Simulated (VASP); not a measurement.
A run of VASP 6.6.1:

Contents of POSCAR:

```
H
1.0
   10.0000000000      0.0000000000      0.0000000000
    0.0000000000     10.0000000000      0.0000000000
    0.0000000000      0.0000000000     10.0000000000
H
2
Direct
    0.5000000000      0.5000000000      0.4530000000
    0.5000000000      0.5000000000      0.5470000000
```

File INCAR.step1:

```
PREC = Accurate
ENCUT = 400
EDIFF = 1E-5
ISMEAR = 0
SIGMA = 0.02
LREAL = F
LASPH = T
NELM = 120
ALGO = Normal
ISIF = 2
LWAVE = T
LCHARG = F
GGA = PE
NBANDS = 8
GGA_COMPAT = F
NELMDL = -8
```

INCAR.step2

```
PREC = Accurate
ENCUT = 400
EDIFF = 1E-6
ISMEAR = 0
SIGMA = 0.02
LREAL = F
LASPH = T
NELM = 120
ALGO = Normal
ISIF = 2
LWAVE = F
LCHARG = F
GGA = PE
LHFCALC = T
HFSCREEN = 0.2079
PRECFOCK = Normal
ISTART = 1
NBANDS = 8
GGA_COMPAT = F
```

File KPOINTS:

```
Automatic mesh
0
Gamma
  1 1 1
```

Potentials or basis: VASP PAW PBE potentials, release 64 (H).

Run with:

```bash
$ cat potpaw_PBE.64/H/POTCAR > POTCAR
$ cp INCAR.step1 INCAR
$ mpirun -np 1 vasp_gam > vasp.out
$ cp INCAR.step2 INCAR
$ mpirun -np 1 vasp_gam > vasp.out
```

Hardware: 1 thread of Intel Xeon 8481C, on a shared host.

**Question.** Estimate the wall time of this run.

**Answer.** It took 90 s on 1 thread of Intel Xeon 8481C, with other jobs on the host, peak memory 0.74 GiB. Counts: k points 1.
